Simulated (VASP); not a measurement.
## ZnO: elastic constants with PBEsol

ZnO:

```
Zn O
1.0
     3.18322    0.00000    0.00000
    -1.59161    2.75675    0.00000
     0.00000    0.00000    5.13867
Zn O
2 2
Direct
  0.33333 0.66667 0.50007
  0.66667 0.33333 0.00007
  0.66667 0.33333 0.37894
  0.33333 0.66667 0.87894
```

* Program: VASP 6.6.1
* Task: elastic constants
* Functional: PBEsol
* Potentials or basis: VASP PAW PBE potentials, release 64 (Zn, O)
* Cutoff: 600 eV
* k mesh: 8 × 8 × 4
* Occupations: gaussian, width 0.01 eV
* Spin: no spin polarisation
* Dipole correction: no
* Ions in elastic constants: relaxed
* Further INCAR settings: ALGO = Normal; EDIFF = 1e-08; IBRION = 6; POTIM = 0.015; NSW = 1; ISIF = 3

```yaml
Voigt_bulk_modulus: 179 GPa
Highest_phonon_frequency_at_Γ_LO-TO_splitting_left_out: 570 cm⁻¹
```

Phonon frequencies in cm⁻¹ (negative: imaginary):
| q point | frequencies |
| --- | --- |
| (0.000, 0.000, 0.000) | 0 0 0 78 78 264 412 431 431 466 466 570 |

Elastic tensor in Voigt notation (GPa, in the Cartesian axes of the cell as first typed):
```
225 162 150   0   0   0
162 225 150   0   0   0
150 150 241   0   0   0
  0   0   0  29   0   0
  0   0   0   0  29   0
  0   0   0   0   0  31
```

Clamped-ion elastic tensor (GPa):
```
328 123  87   0   0   0
123 328  87   0   0   0
 87  87 364   0   0   0
  0   0   0  58   0   0
  0   0   0   0  58   0
  0   0   0   0   0 102
```

Wall time 28 min on 1 thread of Oxide Virtual Turin-like Processor, on a shared host, peak memory 0.34 GiB.

Note on the elastic constants: the cell is under a pressure of 8.0 GPa, the mean of the first three numbers on the first "in kB" line of OUTCAR. VASP's IBRION = 6 tables leave the pressure out of the nine constants of the upper-left block (C11, C12, …, C33). This is a convention, and it matters only for a stressed cell: the moduli and the test of stability need the slopes of stress against strain, which include it. So 8.0 GPa was added to those nine, and the others, such as C44, are unchanged. That makes C11 225 GPa in place of 217, and the Voigt bulk modulus 179 GPa in place of 171.

Caveat: the cell is under stress, which shifts elastic constants; the PAW data sets were made with another functional, which shifts forces and pressure a little.
